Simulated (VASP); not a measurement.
Here is a VASP 6.6.1 calculation.

The input INCAR:

```
SYSTEM = Si16HC16
ALGO     = Normal         ! electronic algorithm
EDIFF    = 1E-6           ! SCF threshold, eV
ENCUT    = 520            ! plane-wave cutoff, eV
GGA      = PE             ! functional
GGA_COMPAT= .False.      
ISIF     = 2              ! what is computed and relaxed
ISMEAR   = -1             ! smearing method
LASPH    = .True.         ! aspherical terms in the spheres
LCHARG   = .False.        ! write CHGCAR
LREAL    = Auto         
LWAVE    = .False.        ! write WAVECAR
NBANDS   = 86             ! bands
NELECT   = 128.0        
NELM     = 120            ! most SCF steps
PREC     = Accurate       ! precision mode
SIGMA    = 0.01           ! smearing width, eV
```

KPOINTS

```
Automatic mesh
0
Gamma
  1 1 1
  0.25 0.25 0.25
```

The input POSCAR:

```
Si16HC16
1.0
    6.1879230300      0.0000000600      0.0000000000
   -3.0939615600      5.3588985100      0.0000000000
    0.0000000000      0.0000000000     10.1287833600
Si C H
16 16 1
Direct
    0.3365205950      0.1638082860      0.9419623918
    0.1698186842      0.3349091211      0.4385271994
    0.0036948192     -0.0006941725      0.6874768422
    0.0017308395      0.0009548604      0.1900304243
    0.3318165062      0.6597512480      0.9485484740
    0.1684296380      0.8359417484      0.4378094429
    0.0060519213      0.5056106203      0.6877586135
    0.0015692482      0.5006989766      0.1911728123
    0.8372640465      0.1656525027      0.9421960823
    0.6722444141      0.3377287247      0.4378286950
    0.5092287224      0.0250840670      0.6807749514
    0.5021117089      0.0004743456      0.1905823169
    0.8364449946      0.6655442239      0.9414764499
    0.6708415423      0.8348409568      0.4385035045
    0.5063938655      0.4900850361      0.6861102418
    0.5020634054      0.5001919639      0.1909581764
    0.3344356975      0.1633072502      0.7535135987
    0.1677959386      0.3351199853      0.2522375007
    0.0038426215      0.0016968039      0.5024253969
    0.0027546057     -0.0006301668      0.0027790110
    0.3449303243      0.6629388432      0.7560184405
    0.1677832321      0.8353593526      0.2518587780
    0.0070137931      0.5037240385      0.5032929246
   -0.0006835113      0.4977849450      0.0042367379
    0.8415067568      0.1690240910      0.7527670135
    0.6683333653      0.3348391384      0.2523180632
    0.5038113738      0.0016887742      0.5001687587
    0.5023056145     -0.0023027176      0.0029340148
    0.8394878418      0.6663425222      0.7526860561
    0.6678154363      0.8347051081      0.2522465837
    0.5038702140      0.5006995308      0.5020412442
    0.5025365348      0.4974180729      0.0038149695
    0.5526953589      0.8186146759      0.7739834807
```

Potentials or basis: VASP PAW PBE potentials, release 64 (Si, C, H).

Launch:

```bash
$ cat potpaw_PBE.64/Si/POTCAR potpaw_PBE.64/C/POTCAR potpaw_PBE.64/H/POTCAR > POTCAR
$ mpirun -np 1 vasp_std > vasp.out
```

Estimate the largest force.

0.467 eV/Å.

Forces in eV/Å, atoms in the order of the input:
```
Si  -0.106  0.062  0.003
Si   0.086 -0.064  0.002
Si   0.054 -0.033  0.000
Si  -0.079  0.065  0.001
Si  -0.124  0.067  0.065
Si   0.114 -0.037 -0.015
Si   0.017 -0.141 -0.019
Si  -0.078  0.067 -0.001
Si  -0.136  0.053 -0.009
Si   0.102 -0.055 -0.002
Si   0.048  0.139 -0.085
Si  -0.094  0.058 -0.006
Si  -0.107  0.061 -0.003
Si   0.103 -0.041  0.005
Si   0.146 -0.051  0.006
Si  -0.091  0.064 -0.001
C   -0.173  0.143  0.031
C    0.161 -0.098  0.003
C   -0.087  0.041  0.001
C    0.075 -0.068  0.011
C    0.204  0.334  0.091
C    0.157 -0.103 -0.005
C   -0.078  0.008 -0.014
C    0.078 -0.055 -0.021
C   -0.181  0.176 -0.092
C    0.156 -0.085 -0.006
C   -0.090  0.039 -0.038
C    0.067 -0.071  0.011
C   -0.203  0.087  0.040
C    0.164 -0.098 -0.002
C   -0.080  0.034  0.019
C    0.106 -0.051 -0.002
H   -0.131 -0.448  0.033
```

Caveat: the k points lie up to 0.59 Å⁻¹ apart; the cell carries a net charge on a neutralising background, which shifts energy and pressure.

Cost: the PBE single point behind this (33 atoms in its input) needed 7 min of wall time on one MPI rank of Intel Xeon Platinum 8259CL (Skylake/Cascade Lake). The host was shared with other jobs, which can slow a run.
